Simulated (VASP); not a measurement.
Input of a VASP 6.6.1 run:

Contents of POSCAR:

```
PtSO
1.0
    3.3429149168      0.0000000000      0.0000000000
   -1.6714574584      2.8950492407      0.0000000000
    0.0000000000      0.0000000000     29.1078253048
Pt O S
1 1 1
Direct
    0.0000000000      0.0000000000      0.3119033094
    0.3333333333      0.6666666667      0.3450409456
    0.6666666667      0.3333333333      0.2706413587
```

INCAR.step1

```
SYSTEM = PtSO
ALGO = Normal ; DIPOL = 0.5 0.5 0.309
EDIFF = 1E-5 ; ENCUT = 520
GGA = PE ; IDIPOL = 3
ISIF = 2 ; ISMEAR = 0
LASPH = .True. ; LCHARG = .False.
LDIPOL = .True. ; LREAL = .False.
LWAVE = .True. ; NBANDS = 18
NELM = 60 ; PREC = Accurate
SIGMA = 0.01
```

File INCAR.step2:

```
SYSTEM = PtSO
AEXX = 0.25 ; ALGO = Normal
DIPOL = 0.5 0.5 0.309 ; EDIFF = 1E-7
ENCUT = 520 ; GGA = PE
IDIPOL = 3 ; ISIF = 2
ISMEAR = 0 ; ISTART = 1
LASPH = .True. ; LCHARG = .False.
LDIPOL = .True. ; LHFCALC = .True.
LREAL = .False. ; LWAVE = .False.
NBANDS = 18 ; NELM = 60
PREC = Accurate ; PRECFOCK = Normal
SIGMA = 0.01
```

The input KPOINTS:

```
k-points
0
Gamma
  6 6 1
  0 0 0
```

Potentials or basis: VASP PAW PBE potentials, release 64 (Pt, O, S).

Launch:

```bash
$ cat potpaw_PBE.64/Pt/POTCAR potpaw_PBE.64/O/POTCAR potpaw_PBE.64/S/POTCAR > POTCAR
$ cp INCAR.step1 INCAR
$ mpirun -np 1 vasp_std > vasp.out
$ cp INCAR.step2 INCAR
$ mpirun -np 1 vasp_std > vasp.out
```

**Question.** Predict the band gap on the k mesh.

**Answer.** 3.22 eV (least direct gap 3.72 eV).

**Question.** Predict the largest force.

**Answer.** 0.433 eV/Å.

Forces on the atoms (eV/Å):
```
Pt   0.000  0.000  0.278
O    0.000  0.000 -0.433
S    0.000  0.000  0.155
```

Caveat: the PAW data sets were made with another functional, which shifts forces and pressure a little; spin-orbit coupling is left out, which moves the levels of the heavy elements.

Time and hardware: the PBE0 single point behind this (3 atoms in its input) took 32 min (wall time) on one MPI rank of Intel Xeon Platinum 8259CL (Skylake/Cascade Lake). The host was shared with other jobs, which can slow a run.
